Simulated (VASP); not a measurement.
# Ni in VASP: single point with PBE

Aim: the single point of Ni with PBE.

Everything below comes from runs of VASP 6.6.1. Logs are shortened: lines on timing, memory, paths and dates and some standing lists are left out, and cuts for length are marked.

**1. The cell of the first run**

The cell holds a sublattice, 2 atoms: a = 2.643 Å, b = 2.643 Å, c = 4.308 Å, α = 90.00°, β = 90.00°, γ = 120.00°.

**2. Single point, PBE, collinear spin, ferromagnetic start**

The input, INCAR:

```
SYSTEM = Ni
ALGO = Normal ; EDIFF = 1E-6
ENCUT = 520 ; GGA = PE
GGA_COMPAT = .False. ; ISIF = 2
ISMEAR = 0 ; ISPIN = 2
LASPH = .True. ; LCHARG = .False.
LMAXMIX = 4 ; LORBIT = 11
LREAL = .False. ; LWAVE = .False.
MAGMOM = 1 1 ; NBANDS = 21
NELM = 200 ; PREC = Accurate
SIGMA = 0.1
```

The input, KPOINTS:

```
k-points
0
Gamma
  15 15 8
  0 0 0
```

The input, POSCAR:

```
Ni
1.0
    2.6430000000      0.0000000000      0.0000000000
   -1.3215000000      2.2889051422      0.0000000000
    0.0000000000      0.0000000000      4.3080000000
Ni
2
Direct
    0.3333333333      0.6666666667      0.2330000000
    0.6666666667      0.3333333333      0.7670000000
```

Potentials or basis: VASP PAW PBE potentials, release 64 (Ni).

Launch:

```console
$ cat potpaw_PBE.64/Ni/POTCAR > POTCAR
$ mpirun -np 1 vasp_std > vasp.out
```

OUTCAR:

```text
SYSTEM = Ni
   EDIFF = 1E-6
   ENCUT = 520
   GGA = PE
   ISIF = 2
   ISMEAR = 0
   ISPIN = 2
   LASPH = .True.
   LORBIT = 11
   LREAL = .False.
   NELM = 200
   PREC = Accurate

 ion  position               nearest neighbor table
   1  0.333  0.667  0.233-   2 2.52   2 2.52   2 2.52   2 2.76   2 2.76   2 2.76
   2  0.667  0.333  0.767-   1 2.52   1 2.52   1 2.52   1 2.76   1 2.76   1 2.76

  LATTYP: Found a hexagonal cell.
 ALAT       =     2.6430000000
 C/A-ratio  =     1.6299659478

  Lattice vectors:

 A1 = (   2.6430000000,   0.0000000000,   0.0000000000)
 A2 = (  -1.3215000000,   2.2889051422,   0.0000000000)
 A3 = (   0.0000000000,   0.0000000000,   4.3080000000)

Analysis of symmetry for initial positions (statically):
=====================================================================
 Subroutine PRICEL returns:
 Original cell was already a primitive cell.

 Routine SETGRP: Setting up the symmetry group for a
 hexagonal supercell.

 Subroutine GETGRP returns: Found 12 space group operations
 (whereof 12 operations were pure point group operations)
 out of a pool of 24 trial point group operations.

The static configuration has the point symmetry D_3d.

Analysis of symmetry for dynamics (positions and initial velocities):
=====================================================================
 Subroutine PRICEL returns:
 Original cell was already a primitive cell.

 Routine SETGRP: Setting up the symmetry group for a
 hexagonal supercell.

 Subroutine GETGRP returns: Found 12 space group operations
 (whereof 12 operations were pure point group operations)
 out of a pool of 24 trial point group operations.

The dynamic configuration has the point symmetry D_3d.

Analysis of structural, dynamic, and magnetic symmetry:
=====================================================================
 Subroutine PRICEL returns:
 Original cell was already a primitive cell.

 Routine SETGRP: Setting up the symmetry group for a
 hexagonal supercell.

 Subroutine GETGRP returns: Found 12 space group operations
 (whereof 12 operations were pure point group operations)
 out of a pool of 24 trial point group operations.

The overall configuration has the point symmetry D_3d.

 Subroutine INISYM returns: Found 12 space group operations
 (whereof 12 operations are pure point group operations),
 and found     1 'primitive' translations

----------------------------------------------------------------------------------------

                                     Primitive cell

  volume of cell :      26.0616

  direct lattice vectors                    reciprocal lattice vectors
     2.643000000  0.000000000  0.000000000     0.378357927  0.218445051  0.000000000
    -1.321500000  2.288905142  0.000000000     0.000000000  0.436890102  0.000000000
     0.000000000  0.000000000  4.308000000     0.000000000  0.000000000  0.232126277

  length of vectors
     2.643000000  2.643000000  4.308000000     0.436890102  0.436890102  0.232126277

  position of ions in fractional coordinates (direct lattice)
     0.333333333  0.666666667  0.233000000
     0.666666667  0.333333333  0.767000000

  ion indices of the primitive-cell ions
   primitive index   ion index
                 1           1
                 2           2

----------------------------------------------------------------------------------------

 KPOINTS: k-points

Automatic generation of k-mesh.
 Grid dimensions read from file:
 generate k-points for:   15   15    8

 Generating k-lattice:

  Cartesian coordinates                     Fractional coordinates (reciprocal lattice)
     0.025223862  0.014563003  0.000000000     0.066666667 -0.000000000  0.000000000
     0.000000000  0.029126007  0.000000000     0.000000000  0.066666667  0.000000000
     0.000000000  0.000000000  0.029015785     0.000000000  0.000000000  0.125000000

  Length of vectors
     0.029126007  0.029126007  0.029015785

  Shift w.r.t. Gamma in fractional coordinates (k-lattice)
     0.000000000  0.000000000  0.000000000

 Subroutine IBZKPT returns following result:
 ===========================================

 Found    192 irreducible k-points:

 Following reciprocal coordinates:
            Coordinates               Weight
  0.000000  0.000000  0.000000      1.000000
  0.066667  0.000000  0.000000      6.000000
  0.133333  0.000000  0.000000      6.000000
  0.200000  0.000000  0.000000      6.000000
  0.266667  0.000000  0.000000      6.000000
  0.333333  0.000000  0.000000      6.000000
[... 16 lines left out ...]
  0.333333  0.200000  0.000000     12.000000
  0.400000  0.200000  0.000000      6.000000
 [... further k-points ...]
   k-points           NKPTS =    192   k-points in BZ     NKDIM =    192   number of bands    NBANDS=     21
   number of dos      NEDOS =    301   number of ions     NIONS =      2
   total plane-waves  NPLWV =  12800
   dimension x,y,z NGX =    20 NGY =   20 NGZ =   32
   dimension x,y,z NGXF=    40 NGYF=   40 NGZF=   64
   ions per type =               2
   NGX,Y,Z   is equivalent  to a cutoff of  12.58, 12.58, 12.35 a.u.
   NGXF,Y,Z  is equivalent  to a cutoff of  25.16, 25.16, 24.70 a.u.
 SYSTEM =  Ni
   PREC   = accura    normal or accurate (medium, high low for compatibility)
   ISTART =      0    job   : 0-new  1-cont  2-samecut
   ICHARG =      2    charge: 1-file 2-atom 10-const
   ISPIN  =      2    spin polarized calculation?
   LNONCOLLINEAR =      F non collinear calculations
   LSORBIT =      F    spin-orbit coupling
   LASPH  =      T    aspherical Exc in radial PAW
   ENCUT  =  520.0 eV  38.22 Ry    6.18 a.u.   4.91  4.91  8.01*2*pi/ulx,y,z
   NELM   =    200;   NELMIN=  2; NELMDL= -5     # of ELM steps
   EDIFF  = 0.1E-05   stopping-criterion for ELM
   LREAL  =      F    real-space projection
   EDIFFG = 0.1E-04   stopping-criterion for IOM
   NSW    =      0    number of steps for IOM
   IBRION =     -1    ionic relax: 0-MD 1-quasi-New 2-CG
   NFREE  =      0    steps in history (QN), initial steepest desc. (CG)
   ISIF   =      2    stress and relaxation
   ISYM   =      2    0-nonsym 1-usesym 2-fastsym
   POTIM  = 0.5000    time-step for ionic-motion
   TEBEG  =    0.0;   TEEND  =   0.0 temperature during run
   PSTRESS=    0.0 pullay stress
   NELECT =      20.0000    total number of electrons
   NUPDOWN=      -1.0000    fix difference up-down
   EMIN   =  10.00;   EMAX   =-10.00  energy-range for DOS
   EFERMI =   0.00;   METHOD = LEGACY
   ISMEAR =     0;   SIGMA  =   0.10  broadening in eV -4-tet -1-fermi 0-gaus
   EFERMI_NEDOS =   21; number of points for ismear=-14 and -15
   IALGO  =     38    algorithm
   IMIX   =      4    mixing-type and parameters
     AMIX     =   0.40;   BMIX     =  1.00
     AMIX_MAG =   1.60;   BMIX_MAG =  1.00
  volume/ion in A,a.u.               =      13.03        87.94
  Fermi-wavevector in a.u.,A,eV,Ry     =   1.498826  2.832371 30.565216  2.246480
  Thomas-Fermi vector in A             =   2.610535
   LORBIT       =     11    0 simple, 1 ext, 2 COOP (PROOUT), +10 PAW based schemes
   GGA     = PE    functional components
   LHFCALC =     F    Hartree Fock is set to
   AEXX    =    0.0000 exact exchange contribution
   IVDW    =     0    specifies the selected vdW correction
   LEPSILON=     F    determine dielectric tensor
   LRPA    =     F    only Hartree local field effects (RPA)
 spin polarized calculation
 Gauss-broadening in eV      SIGMA  =   0.10
  energy-cutoff  :      520.00
  volume of cell :       26.06
 maximum number of plane-waves:       732
   NGX =  9   NGY =  9   NGZ = 17

 number of electron      19.9999989 magnetization       1.3318463

 Free energy of the ion-electron system (eV)
  ---------------------------------------------------
  ext. energy  EPLUGINS =         0.00000000
  ---------------------------------------------------
  free energy    TOTEN  =       -10.51877959 eV

  energy without entropy =      -10.49187205  energy(sigma->0) =      -10.50532582

 E-fermi :   7.1102     XC(G=0): -12.2123

 val. band max:        7.1101383751   @ k =   0.1333   0.0000   0.2500
 cond. band min:       7.1102663927   @ k =   0.3333   0.2667   0.0000
 fundamental gap:      0.0001280176
 Fermi energy:         7.1102366820

 spin component 1

 k-point     1 :       0.0000    0.0000    0.0000
  band No.  band energies     occupation
      1      -0.7786      1.00000
      2       3.0958      1.00000
      3       5.0669      1.00000
      4       5.1019      1.00000
      5       5.1019      1.00000
      6       5.2151      1.00000
[... 13 lines left out ...]
     20      30.9770      0.00000
     21      34.4933      0.00000
[... 529 lines left out ...]
 k-point    24 :       0.4000    0.2000    0.0000
  band No.  band energies     occupation
      1       3.7642      1.00000
      2       3.8486      1.00000
      3       3.9310      1.00000
      4       4.5814      1.00000
      5       4.9356      1.00000
      6       5.0818      1.00000
[... 13 lines left out ...]
     20      32.5351      0.00000
     21      37.5756      0.00000

 [... further k-points ...]

 spin component 2

 k-point     1 :       0.0000    0.0000    0.0000
  band No.  band energies     occupation
      1      -0.8278      1.00000
      2       3.5050      1.00000
      3       5.7678      1.00000
      4       5.7826      1.00000
      5       5.7826      1.00000
      6       5.9907      1.00000
[... 13 lines left out ...]
     20      30.8452      0.00000
     21      34.5119      0.00000
[... 529 lines left out ...]
 k-point    24 :       0.4000    0.2000    0.0000
  band No.  band energies     occupation
      1       4.1757      1.00000
      2       4.3304      1.00000
      3       4.5336      1.00000
      4       5.0368      1.00000
      5       5.5801      1.00000
      6       5.7143      1.00000
[... 13 lines left out ...]
     20      32.5856      0.00000
     21      37.4597      0.00000

 [... further k-points ...]

------------------------ aborting loop because EDIFF is reached ----------------------------------------

  FORCE on cell =-STRESS in cart. coord.  units (eV):
  Direction    XX          YY          ZZ          XY          YZ          ZX
  --------------------------------------------------------------------------------------
  -------------------------------------------------------------------------------------
  Total       -3.5030708     -3.5030708     -3.1557906      0.0000000      0.0000000      0.0000000
  in kB     -215.3569273   -215.3569273   -194.0073136      0.0000000      0.0000000      0.0000000
  external PRESSURE =    -208.2403894 kB  Pullay stress =       0.0000000 kB

 VOLUME and BASIS-vectors are now :
 -----------------------------------------------------------------------------
  energy-cutoff  :      520.00
  volume of cell :       26.06
      direct lattice vectors                 reciprocal lattice vectors
     2.643000000  0.000000000  0.000000000     0.378357927  0.218445051  0.000000000
    -1.321500000  2.288905142  0.000000000     0.000000000  0.436890102  0.000000000
     0.000000000  0.000000000  4.308000000     0.000000000  0.000000000  0.232126277

 POSITION                                       TOTAL-FORCE (eV/Angst)
 -----------------------------------------------------------------------------------
     -0.00000      1.52594      1.00376         0.000000      0.000000      0.469890
      1.32150      0.76297      3.30424        -0.000000     -0.000000     -0.469890
 -----------------------------------------------------------------------------------
    total drift:                               -0.000000      0.000000     -0.000000

  FREE ENERGIE OF THE ION-ELECTRON SYSTEM (eV)
  ---------------------------------------------------
  free  energy   TOTEN  =       -10.5187795869 eV

  energy  without entropy=      -10.4918720454  energy(sigma->0) =      -10.50532582

 total charge

# of ion       s       p       d       tot
------------------------------------------
    1        0.433   0.363   8.265   9.061
    2        0.433   0.363   8.265   9.061
--------------------------------------------------
tot          0.866   0.725  16.530  18.121

 magnetization (x)

# of ion       s       p       d       tot
------------------------------------------
    1       -0.005  -0.023   0.722   0.694
    2       -0.005  -0.023   0.722   0.694
--------------------------------------------------
tot         -0.010  -0.047   1.445   1.388
```

Wall time 2.9 min (1 thread of Oxide Virtual Turin-like, shared host); peak memory 0.22 GiB.

What came out:

```yaml
Free_energy: -10.5188 eV
Pressure: -20.8 GPa
Largest_force: 0.470 eV/Å
Net_moment: 1.33 μB per cell
Site_moments: Ni +0.69 μB
Valence_electrons_inside_the_program's_atomic_spheres: Ni 9.06
```

Forces on the atoms (eV/Å):
```
Ni   0.000  0.000  0.470
Ni   0.000  0.000 -0.470
```

Stress tensor (GPa, compression positive):
```
-21.54   0.00   0.00
  0.00 -21.54   0.00
  0.00   0.00 -19.40
```
